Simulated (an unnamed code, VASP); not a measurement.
## One calculation of TlPd3, two programs

```
CELL_PARAMETERS angstrom
-2.03154 2.03154 3.74850
2.03154 -2.03154 3.74850
2.03154 2.03154 -3.74850
ATOMIC_POSITIONS crystal
Tl 0.00000 0.00000 0.00000
Pd 0.75000 0.25000 0.50000
Pd 0.25000 0.75000 0.50000
Pd 0.50000 0.50000 0.00000
```

Change from the starting cell: equal xx and yy strain of -2 %.

Alike in both runs: task electric field gradients; functional PBEsol; k mesh 12 × 12 × 12; occupations fermi-dirac, width 0.08 eV; no spin polarisation.

|  | VASP | unnamed code |
| --- | --- | --- |
| version | VASP 6.6.1 | unnamed code |
| potentials or method | VASP PAW PBE potentials, release 64 (Tl_d, Pd) | PAW with the unnamed code's default frozen-core files, scalar-relativistic |
| plane-wave cutoff (eV) | 520 | 420 |
| valence electrons in the cell | 43 | 67 |

```tsv
	VASP	unnamed code	unnamed code less VASP
pressure (GPa)	7.4	7.3	-0.03
traceless stress, the component that is largest in VASP (GPa)	-0.26	-0.25	+0.010
size of Vzz on the site where it differs most (V/Å²)	28.1	40.0	+11.95
```

VASP's potentials were made for PBE, not for PBEsol. VASP's potentials hold 43 valence electrons a cell and the unnamed code's 67, so a difference there can come from the potentials and not from the codes.

Neither program's run includes spin-orbit coupling.

Run times:

- unnamed code: 18 s of wall time on 1 thread of an Arm Neoverse V2, started by `dft run input.yaml --threads 1 --pin off --max-ram 4096MiB --backend cpu --events-out ev --progress --plain --runs-dir out`.

Each run was timed once on a host shared with other jobs, which can slow it. A time includes anything else that the run computed. The unnamed code was a development build.
